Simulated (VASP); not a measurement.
Crystal: Se.

```
Se
1.0
     5.68100    3.27993    1.47633
    -5.68100    3.27993    1.47633
     0.00000   -6.55985    1.47633
Se
6
Direct
  0.28066 0.16251 0.91818
  0.91818 0.28066 0.16251
  0.16251 0.91818 0.28066
  0.71934 0.83749 0.08182
  0.08182 0.71934 0.83749
  0.83749 0.08182 0.71934
```

* Program: VASP 6.6.1
* Task: relaxation of cell and atoms
* Functional: RPBE
* Potentials or basis: VASP PAW PBE potentials, release 64 (Se)
* Cutoff: 600 eV
* k mesh: 4 × 4 × 4
* Occupations: fermi-dirac, width 0.05 eV
* Spin: no spin polarisation

At the start: pressure 4.5 GPa; volume 27.51 Å³/atom.

Question: How do energy, volume and symmetry change on relaxing?

Answer: Over 38 steps the energy falls by 121.1 meV/atom and the volume is 54.90 Å³/atom (+99.6 %); space group R-3 (No. 148, to 0.1 Å) before and after.

Step by step:
```tsv
step	energy change (eV)	largest force (eV/Å)	pressure (GPa)	volume (Å³)
1	0.0000	0.4958	4.54	165.05
2	-0.0632	0.9340	-2.05	184.39
3	-0.1564	0.3879	0.45	175.43
4	-0.2144	0.3578	0.40	179.38
5	-0.3608	0.2271	0.46	191.45
6	-0.5330	0.2329	1.11	216.69
7	-0.2115	1.8035	3.49	271.71
8	-0.4907	0.8499	2.24	232.63
9	-0.5102	0.7989	2.03	235.64
10	-0.5585	0.6580	1.47	244.80
11	-0.6151	0.4375	0.55	263.72
12	-0.6075	0.3918	-0.68	304.03
13	-0.6260	0.3487	-0.16	285.17
14	-0.6374	0.3266	-0.15	286.27
15	-0.6674	0.2588	-0.13	289.56
16	-0.7076	0.1216	-0.11	296.06
17	-0.6990	0.2703	-0.13	308.81
18	-0.7191	0.0965	-0.12	301.31
19	-0.7191	0.1008	-0.12	301.63
20	-0.7201	0.0224	0.12	300.69
21	-0.7203	0.0226	0.05	300.95
22	-0.7206	0.0182	0.05	301.37
23	-0.7212	0.0119	0.05	302.63
24	-0.7217	0.0352	0.05	305.16
25	-0.7219	0.0328	0.02	305.90
26	-0.7225	0.0453	-0.05	308.10
27	-0.7222	0.1018	-0.19	312.54
28	-0.7226	0.0628	-0.10	309.63
29	-0.7227	0.0613	-0.09	309.93
30	-0.7232	0.0570	-0.09	310.83
31	-0.7241	0.0480	-0.07	312.64
32	-0.7254	0.0293	-0.04	316.26
33	-0.7265	0.0142	0.03	323.58
34	-0.7265	0.0122	0.03	323.19
35	-0.7266	0.0132	0.01	324.52
36	-0.7267	0.0240	-0.02	326.23
37	-0.7268	0.0183	-0.02	327.32
38	-0.7268	0.0080	-0.01	329.37
```

Final structure:
```
Se
1.0
     6.39811    3.69395    2.32270
    -6.39811    3.69395    2.32270
     0.00000   -7.38790    2.32270
Se
6
Direct
  0.22383 0.10791 0.89459
  0.89459 0.22383 0.10791
  0.10791 0.89459 0.22383
  0.77617 0.89209 0.10541
  0.10541 0.77617 0.89209
  0.89209 0.10541 0.77617
```

Caveat: the volume moved by over 15 % at a fixed basis, so the end points are rough; this functional lacks dispersion, which holds the molecules together, so the pressure and a relaxed volume are unreliable; the PAW data sets were made with another functional, which shifts forces and pressure a little; this functional lacks dispersion, which binds layers or chains, so the pressure and a relaxed spacing across them are unreliable.

The RPBE cell relaxation behind this (6 atoms in its input) took 19 min (wall time) on one MPI rank of Intel Xeon 6975P-C (Granite Rapids). Launch command: `mpirun -np 1 vasp_std > vasp.out`. The host was shared with other jobs.
